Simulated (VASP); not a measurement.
Here is a VASP 6.6.1 calculation.

Contents of INCAR:

```
  PREC = Accurate
  ENCUT = 500
  EDIFF = 1E-6
  ISMEAR = 0
  SIGMA = 0.01
  LREAL = F
  LASPH = T
  NELM = 120
  ALGO = Normal
  ISIF = 2
  LWAVE = F
  LCHARG = T
  GGA = PE
  LELF = T
  LVHAR = T
  NBANDS = 15
  GGA_COMPAT = F
```

KPOINTS

```
regular mesh
0
Gamma
  4 4 4
```

File POSCAR:

```
SrTe
1.0
    4.0789691265      0.0000000000      0.0000000000
    0.0000000000      4.0789691265      0.0000000000
    0.0000000000      0.0000000000      4.0789691265
Sr Te
1 1
Direct
    0.0000000000      0.0000000000      0.0000000000
    0.5000000000      0.5000000000      0.5000000000
```

Potentials or basis: VASP PAW PBE potentials, release 64 (Sr_sv, Te).

Launch:

```bash
$ cat potpaw_PBE.64/Sr_sv/POTCAR potpaw_PBE.64/Te/POTCAR > POTCAR
$ mpirun -np 1 vasp_std > vasp.out
```

Task: Predict the pressure.

Result: 0.5 GPa.

Task: Predict the band gap on the k mesh.

Result: 0.43 eV.

Caveat: the structure was generated, so it needn't be the stable form of SrTe; semilocal functionals underestimate gaps, and a narrow one can read as zero; spin-orbit coupling is left out, which moves the levels of the heavy elements. A k mesh can miss the band edges.

Time and hardware: the PBE single point behind this (2 atoms in its input) needed 21 s (wall time) on one MPI rank of Intel Xeon 8259CL. The host was shared with other jobs, which can slow a run.
